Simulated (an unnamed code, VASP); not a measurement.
# SrO: VASP beside the unnamed code

```xyz
2
Lattice="0.0000 2.6315 2.6315 2.6315 0.0000 2.6315 2.6315 2.6315 0.0000" Properties=species:S:1:pos:R:3 pbc="T T T"
Sr    0.0000    0.0000    0.0000
O     2.6315    2.6315    2.6315
```

Change from the starting cell: hydrostatic strain +2.0%.

Alike in both runs: task single point; functional HSE06; k mesh 6 × 6 × 6; no spin polarisation.

|  | VASP | unnamed code |
| --- | --- | --- |
| version | VASP 6.6.1 | unnamed code |
| potentials or method | VASP PAW PBE potentials, release 64 (Sr_sv, O) | plane waves, PAW |
| plane-wave cutoff (eV) | 520 | 420 |
| occupations | gaussian, width 0.01 eV | fixed |
| valence electrons in the cell | 16 | 16 |

```tsv
	VASP	unnamed code	unnamed code less VASP
gap on the k mesh at the Fermi level (eV)	4.75	4.79	+0.045
pressure (GPa)	-4.7	-5.1	-0.41
```

The unnamed code's warnings: stress exchange threshold loose, stress scf threshold loose.

Time and hardware:

- unnamed code: 10 s of wall time on 1 NVIDIA H100 GPU, with 2 threads of an AMD EPYC 7R13 (Zen 3).

Each run was timed once on a shared host, so it is rough. A time includes anything else that the run computed. The unnamed code was a development build. These times show the scale of the cost.
